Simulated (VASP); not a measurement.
ScAl (L11 type): electric field gradients with LDA

Crystal: ScAl (L11 type).

```
CELL_PARAMETERS angstrom
1.58286 -0.91386 4.51040
0.00000 1.82773 4.51040
-1.58286 -0.91386 4.51040
ATOMIC_POSITIONS crystal
Al 0.00000 0.00000 0.00000
Sc 0.50000 0.50000 0.50000
```

* Program: VASP 6.6.1
* Task: electric field gradients
* Functional: LDA
* Potentials or basis: VASP PAW LDA potentials, release 64 (Al, Sc_sv)
* Cutoff: 520 eV
* k mesh: 14 × 14 × 14
* Occupations: fermi-dirac, width 0.05 eV
* Spin: no spin polarisation
* Dipole correction: no
* Further INCAR settings: ALGO = Normal; EDIFF = 1e-08; NBANDS = 14

```yaml
Pressure: 0.2 GPa
Band_gap_on_the_k_mesh: zero (bands 7 and 8 overlap by 1.59 eV)
Largest_electric_field_gradient_by_atom: Al -42.8; Sc +23.0 V/Å²
```

Levels at points of the mesh, in eV from the Fermi level:
```
           k point  band 4  band 5  band 6  band 7  band 8  band 9  band 10  band 11
(0.00, 0.00, 0.00)  -27.34   -8.24   -1.49   -0.79    1.77    1.77     2.88     2.88
(0.50, 0.00, 0.00)  -27.44   -3.53   -3.29   -1.60    0.38    1.74     3.14     4.29
(0.50, 0.50, 0.00)  -27.44   -4.09   -2.44   -1.00    0.42    0.95     2.38     4.30
(0.50, 0.50, 0.50)  -27.34   -7.14   -4.64    0.69    1.71    1.71     3.01     3.01
```

Electric field gradients, principal values (V/Å²):
```
atom    least   middle  greatest (by size)
1 Al   21.396   21.396             -42.791
2 Sc  -11.484  -11.484              22.969
```

Wall time 4.6 min on 1 thread of AMD EPYC 7R13 Processor (Zen 3), with other jobs on the host, peak memory 0.27 GiB.

Caveat: without QUAD_EFG the Cq values of the log hold for a quadrupole moment of 1 mb, not for the nuclei.
